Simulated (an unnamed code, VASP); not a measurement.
Si: VASP beside the unnamed code

```xyz
4
Lattice="3.6182 0.0000 0.0000 -1.8091 3.1334 0.0000 0.0000 0.0000 6.9429" Properties=species:S:1:pos:R:3 pbc="T T T"
Si    0.0000    2.0889    0.3714
Si    1.8091    1.0445    3.8428
Si    0.0000    2.0889    3.1000
Si    1.8091    1.0445    6.5715
```

Alike in both runs: task single point; functional LDA; k mesh 12 × 12 × 6; occupations gaussian, width 0.03 eV; no spin polarisation.

|  | VASP | unnamed code |
| --- | --- | --- |
| version | VASP 6.6.1 | unnamed code |
| potentials or method | VASP PAW LDA potentials, release 64 (Si), cutoff 520 eV | scalar-relativistic, plane waves, PAW |
| valence electrons in the cell | 16 | 16 |

The unnamed code gave:

| Property | Result |
| --- | --- |
| gap on the k mesh at the Fermi level (eV) | 0.04 |
| least direct gap on the mesh (eV) | 0.10 |
| pressure (GPa) | 6.4 |
| traceless stress, the component that is largest in VASP (GPa) | -20.15 |
| rms of the force components (eV/Å) | 1.122 |

Task: What did VASP give for the same quantities?

Result: gap on the k mesh at the Fermi level (eV): 0.04; least direct gap on the mesh (eV): 0.10; pressure (GPa): 6.5; traceless stress, the component that is largest in VASP (GPa): -20.26; rms of the force components (eV/Å): 1.123.

LDA's correlation is that of Perdew and Zunger in VASP and of Perdew and Wang (1992) in the unnamed code. Atom by atom the forces differ by 0.001 eV/Å (rms over components).

Cost of the runs:

- unnamed code: 3.6 s of wall time on 2 threads of an Arm Neoverse N1, started by `dft run input.yaml --threads 2 --pin off --max-ram 4096MiB --backend cpu --events-out ev --progress --plain --runs-dir out`.

Each time is that of a single run on a shared host, so it is rough. A time includes anything else that the run computed. The unnamed code was a development build. These times show the scale of the cost.
